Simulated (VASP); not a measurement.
A run of VASP 6.6.1:

File INCAR:

```
SYSTEM = C
PREC = Accurate ; ENCUT = 520
EDIFF = 1E-7 ; ISMEAR = 0
SIGMA = 0.05 ; LREAL = .False.
LASPH = .True. ; NELM = 80
ALGO = Normal ; ISIF = 2
LWAVE = .False. ; LCHARG = .True.
GGA = PE ; IVDW = 12
LELF = .True. ; LVHAR = .True.
NBANDS = 11
```

KPOINTS

```
regular mesh
0
Gamma
  15 15 15
  0 0 0
```

POSCAR

```
C
1.0
    1.2324809262      0.7115731945      3.3609366220
   -1.2324809262      0.7115731945      3.3609366220
    0.0000000000     -1.4231463891      3.3609366220
C
2
Direct
    0.1596136913      0.1596136913      0.2017737955
    0.8403863087      0.8403863087      0.7982262045
```

Potentials or basis: VASP PAW PBE potentials, release 64 (C).

The run is started by

```console
$ cat potpaw_PBE.64/C/POTCAR > POTCAR
$ mpirun -np 1 vasp_std > vasp.out
```

Hardware: 1 thread of Intel(R) Xeon(R) Platinum 8259CL CPU @ 2.50GHz (Skylake/Cascade Lake), with other jobs on the host.

Task: How long does it take, and how much memory?

Result: Wall time 4.4 min on 1 thread of Intel(R) Xeon(R) Platinum 8259CL CPU @ 2.50GHz (Skylake/Cascade Lake), on a shared host, peak memory 0.28 GiB. Counts: scf iterations 13, k points 904.
